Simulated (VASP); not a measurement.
# Th2Te (Fm-3m) in VASP: single point with PBEsol

Aim: the single point of Th2Te with PBEsol.

Program: VASP 6.6.1. These are calculated values, not measurements. Logs are shortened: lines on timing, memory, paths and dates and some standing lists are left out, and cuts for length are marked.

### Step 1. The cell of the first run

The structure is cubic, space group Fm-3m (No. 225). Conventional cell: a = 7.343 Å, b = 7.343 Å, c = 7.343 Å, α = 90.00°, β = 90.00°, γ = 90.00°. Within 4.2 Å of Th (site symmetry -43m) lie 4 Te at 3.18 Å and 6 Th at 3.67 Å. Te (site symmetry m-3m) has 8 Th at 3.18 Å within 4.2 Å.

### Step 2. Single point, PBEsol

Contents of POSCAR:

```
Th2Te
1.0
    0.0000000000      3.6713169087      3.6713169087
    3.6713169087      0.0000000000      3.6713169087
    3.6713169087      3.6713169087      0.0000000000
Th Te
2 1
Direct
    0.2500000000      0.2500000000      0.2500000000
    0.7500000000      0.7500000000      0.7500000000
    0.0000000000      0.0000000000      0.0000000000
```

Contents of INCAR.step1:

```
  PREC = Accurate
  ENCUT = 520
  EDIFF = 1E-6
  ISMEAR = 0
  SIGMA = 0.05
  LREAL = False
  LASPH = True
  NELM = 100
  ALGO = Normal
  ISIF = 2
  LWAVE = False
  LCHARG = True
  LMAXMIX = 6
  GGA = PS
  NBANDS = 22
```

Contents of KPOINTS.step1:

```
Automatic mesh
0
Gamma
  8 8 8
```

Contents of INCAR.step2:

```
  PREC = Accurate
  ENCUT = 520
  EDIFF = 1E-6
  ISMEAR = -5
  SIGMA = 0.05
  LREAL = False
  LASPH = True
  NELM = 100
  ALGO = Normal
  ISIF = 2
  LWAVE = False
  LCHARG = False
  LMAXMIX = 6
  GGA = PS
  LORBIT = 11
  NBANDS = 22
  NEDOS = 2001
  ICHARG = 11
```

Contents of KPOINTS.step2:

```
Automatic mesh
0
Gamma
  12 12 12
```

Potentials or basis: VASP PAW PBE potentials, release 64 (Th, Te).

On the command line:

```sh
$ cat potpaw_PBE.64/Th/POTCAR potpaw_PBE.64/Te/POTCAR > POTCAR
$ cp INCAR.step1 INCAR
$ cp KPOINTS.step1 KPOINTS
$ mpirun -np 1 vasp_std > vasp.out
$ cp INCAR.step2 INCAR
$ cp KPOINTS.step2 KPOINTS
$ mpirun -np 1 vasp_std > vasp.out
```

OUTCAR:

```text
PREC = Accurate
   ENCUT = 520
   EDIFF = 1E-6
   ISMEAR = -5
   LREAL = False
   LASPH = True
   NELM = 100
   ISIF = 2
   GGA = PS
   LORBIT = 11
   ICHARG = 11

 ion  position               nearest neighbor table
   1  0.250  0.250  0.250-   3 3.18   3 3.18   3 3.18   3 3.18   2 3.67   2 3.67   2 3.67   2 3.67
                             2 3.67   2 3.67
   2  0.750  0.750  0.750-   3 3.18   3 3.18   3 3.18   3 3.18   1 3.67   1 3.67   1 3.67   1 3.67
                             1 3.67   1 3.67
   3  0.000  0.000  0.000-   2 3.18   2 3.18   2 3.18   1 3.18   2 3.18   1 3.18   1 3.18   1 3.18

  LATTYP: Found a face centered cubic cell.
 ALAT       =     7.3426338174

  Lattice vectors:

 A1 = (   0.0000000000,   3.6713169087,   3.6713169087)
 A2 = (   3.6713169087,   0.0000000000,   3.6713169087)
 A3 = (   3.6713169087,   3.6713169087,   0.0000000000)

Analysis of symmetry for initial positions (statically):
=====================================================================
 Subroutine PRICEL returns:
 Original cell was already a primitive cell.

 Routine SETGRP: Setting up the symmetry group for a
 face centered cubic supercell.

 Subroutine GETGRP returns: Found 48 space group operations
 (whereof 48 operations were pure point group operations)
 out of a pool of 48 trial point group operations.

The static configuration has the point symmetry O_h .

Analysis of symmetry for dynamics (positions and initial velocities):
=====================================================================
 Subroutine PRICEL returns:
 Original cell was already a primitive cell.

 Routine SETGRP: Setting up the symmetry group for a
 face centered cubic supercell.

 Subroutine GETGRP returns: Found 48 space group operations
 (whereof 48 operations were pure point group operations)
 out of a pool of 48 trial point group operations.

The dynamic configuration has the point symmetry O_h .

 Subroutine INISYM returns: Found 48 space group operations
 (whereof 48 operations are pure point group operations),
 and found     1 'primitive' translations

----------------------------------------------------------------------------------------

                                     Primitive cell

  volume of cell :      98.9682

  direct lattice vectors                    reciprocal lattice vectors
     0.000000000  3.671316909  3.671316909    -0.136190913  0.136190913  0.136190913
     3.671316909  0.000000000  3.671316909     0.136190913 -0.136190913  0.136190913
[... 92 lines left out ...]
   NSW    =      0    number of steps for IOM
   IBRION =     -1    ionic relax: 0-MD 1-quasi-New 2-CG
   NFREE  =      0    steps in history (QN), initial steepest desc. (CG)
   ISIF   =      2    stress and relaxation
   ISYM   =      2    0-nonsym 1-usesym 2-fastsym
   POTIM  = 0.5000    time-step for ionic-motion
   TEBEG  =    0.0;   TEEND  =   0.0 temperature during run
   PSTRESS=    0.0 pullay stress
   NELECT =      30.0000    total number of electrons
   NUPDOWN=      -1.0000    fix difference up-down
   EMIN   =  10.00;   EMAX   =-10.00  energy-range for DOS
   EFERMI =   0.00;   METHOD = LEGACY
   ISMEAR =    -5;   SIGMA  =   0.05  broadening in eV -4-tet -1-fermi 0-gaus
   EFERMI_NEDOS =   21; number of points for ismear=-14 and -15
   IALGO  =     38    algorithm
   IMIX   =      4    mixing-type and parameters
     AMIX     =   0.40;   BMIX     =  1.00
     AMIX_MAG =   1.60;   BMIX_MAG =  1.00
  volume/ion in A,a.u.               =      32.99       222.62
  Fermi-wavevector in a.u.,A,eV,Ry     =   1.099723  2.078175 16.454764  1.209391
  Thomas-Fermi vector in A             =   2.236122
   LORBIT       =     11    0 simple, 1 ext, 2 COOP (PROOUT), +10 PAW based schemes
   GGA     = PS    functional components
   LHFCALC =     F    Hartree Fock is set to
   AEXX    =    0.0000 exact exchange contribution
   IVDW    =     0    specifies the selected vdW correction
   LEPSILON=     F    determine dielectric tensor
   LRPA    =     F    only Hartree local field effects (RPA)
 non-spin polarized calculation
 Fermi weights with tetrahedron method with Bloechl corrections
  energy-cutoff  :      520.00
  volume of cell :       98.97
 maximum number of plane-waves:      2701

 number of electron      30.0000000 magnetization

 Free energy of the ion-electron system (eV)
  ---------------------------------------------------
  ext. energy  EPLUGINS =         0.00000000
  ---------------------------------------------------
  free energy    TOTEN  =       -20.41103948 eV

  energy without entropy =      -20.41103948  energy(sigma->0) =      -20.41103948

 E-fermi :   7.4594     XC(G=0): -10.3271

 val. band max:        7.5284829755   @ k =   0.3333   0.2500   0.0000
 cond. band min:       7.3983809934   @ k =   0.5000   0.3333   0.1667
 fundamental gap:     -0.1301019821
 Fermi energy:         7.4593792096

 k-point     1 :       0.0000    0.0000    0.0000
  band No.  band energies     occupation
      1     -32.6078      2.00000
      2     -32.4419      2.00000
      3     -10.8317      2.00000
      4     -10.8317      2.00000
      5     -10.8317      2.00000
      6     -10.0953      2.00000
[... 589 lines left out ...]
     21       8.9484      0.00000
     22       9.2319      0.00000

 [... further k-points ...]
[... 5 lines left out ...]
  --------------------------------------------------------------------------------------
  -------------------------------------------------------------------------------------
  Total        0.0261290      0.0261290      0.0261290      0.0000000      0.0000000      0.0000000
  in kB        0.4229980      0.4229980      0.4229980      0.0000000      0.0000000      0.0000000
  external PRESSURE =       0.4229980 kB  Pullay stress =       0.0000000 kB

 VOLUME and BASIS-vectors are now :
 -----------------------------------------------------------------------------
  energy-cutoff  :      520.00
  volume of cell :       98.97
      direct lattice vectors                 reciprocal lattice vectors
     0.000000000  3.671316909  3.671316909    -0.136190913  0.136190913  0.136190913
     3.671316909  0.000000000  3.671316909     0.136190913 -0.136190913  0.136190913
     3.671316909  3.671316909  0.000000000     0.136190913  0.136190913 -0.136190913

 POSITION                                       TOTAL-FORCE (eV/Angst)
 -----------------------------------------------------------------------------------
      1.83566      1.83566      1.83566         0.000000      0.000000      0.000000
      5.50698      5.50698      5.50698        -0.000000     -0.000000     -0.000000
      0.00000      0.00000      0.00000        -0.000000     -0.000000     -0.000000
 -----------------------------------------------------------------------------------
    total drift:                                0.000000     -0.000000      0.000000

  FREE ENERGIE OF THE ION-ELECTRON SYSTEM (eV)
  ---------------------------------------------------
  free  energy   TOTEN  =       -20.4110394787 eV

  energy  without entropy=      -20.4110394787  energy(sigma->0) =      -20.41103948

 total charge

# of ion       s       p       d       f       tot
--------------------------------------------------
    1        2.135   5.744   1.258   0.274   9.412
    2        2.135   5.744   1.258   0.274   9.412
    3        1.343   2.071   0.100   0.000   3.513
--------------------------------------------------
tot          5.613  13.558   2.617   0.548  22.336
```

OUTCAR.step1:

```text
PREC = Accurate
   ENCUT = 520
   EDIFF = 1E-6
   ISMEAR = 0
   LREAL = False
[... 827 lines left out ...]
      1.83566      1.83566      1.83566        -0.000000     -0.000000      0.000000
      5.50698      5.50698      5.50698         0.000000      0.000000     -0.000000
      0.00000      0.00000      0.00000         0.000000      0.000000     -0.000000
 -----------------------------------------------------------------------------------
    total drift:                                0.000000     -0.000000      0.000000

  FREE ENERGIE OF THE ION-ELECTRON SYSTEM (eV)
  ---------------------------------------------------
  free  energy   TOTEN  =       -20.4125886733 eV

  energy  without entropy=      -20.4098668647  energy(sigma->0) =      -20.41122777
```

It took 1.9 min on 1 thread of Intel Xeon 6975P-C (Granite Rapids), shared host; peak memory 0.35 GiB.

What came out:

* Valence electrons inside the program's atomic spheres: Th 9.41; Te 3.51

Caveat: the PAW data sets were made with another functional, which shifts forces and pressure a little; spin-orbit coupling is left out, which moves the levels of the heavy elements.
